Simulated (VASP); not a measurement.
Set up this calculation in VASP 6.6.1, as the native input.

- Task: single point
- Functional: PBEsol
- Potentials or basis: VASP PAW PBE potentials, release 64 (Mg, H)
- Cutoff: 520 eV
- k mesh: 8 × 5 × 1
- Occupations: gaussian, width 0.1 eV
- Spin: no spin polarisation
- Dipole correction: yes
- Further INCAR settings: ALGO = Normal; EDIFF = 1e-07; NBANDS = 12

The structure of Mg4H lies in POSCAR:

```
Mg4H
1.0
    3.1881999939      0.0000000000      0.0000000000
    0.0000000000      5.1084658709      0.0000000000
    0.0000000000      0.0000000000     19.1358427726
Mg H
4 1
Direct
    0.0000000000      0.7500000000      0.2090318178
    0.5000000000      0.2500000000      0.2571276385
    0.5000000000      0.7500000000      0.3576109084
    0.0000000000      0.2500000000      0.3990335238
    0.1250000000      0.5000000000      0.4558594431
```

One way to write it, as run:

INCAR

```
SYSTEM = Mg4H
PREC     = Accurate       ! precision mode
ENCUT    = 520            ! plane-wave cutoff, eV
EDIFF    = 1E-7           ! SCF threshold, eV
ISMEAR   = 0              ! smearing method
SIGMA    = 0.1            ! smearing width, eV
LREAL    = .False.        ! projectors in reciprocal space
LASPH    = .True.         ! aspherical terms in the spheres
NELM     = 80             ! most SCF steps
ALGO     = Normal         ! electronic algorithm
ISIF     = 2              ! what is computed and relaxed
LWAVE    = .False.        ! write WAVECAR
LCHARG   = .False.        ! write CHGCAR
LDIPOL   = .True.       
IDIPOL   = 3            
DIPOL    = 0.5 0.5 0.336
GGA      = PS             ! functional
NBANDS   = 12             ! bands
```

KPOINTS

```
Automatic mesh
0
Gamma
  8 5 1
  0 0 0
```

Potentials or basis: VASP PAW PBE potentials, release 64 (Mg, H).

Launch:

```bash
$ cat potpaw_PBE.64/Mg/POTCAR potpaw_PBE.64/H/POTCAR > POTCAR
$ mpirun -np 1 vasp_std > vasp.out
```

It gave:

```yaml
Largest_force: 0.784 eV/Å
Band_gap_on_the_k_mesh: zero (an odd number of electrons rules out a gap without spin polarisation)
```

Caveat: the PAW data sets were made with another functional, which shifts forces and pressure a little.

Run time: 91 s on 1 thread of Intel Xeon 8481C, with other jobs on the host, peak memory 0.37 GiB.
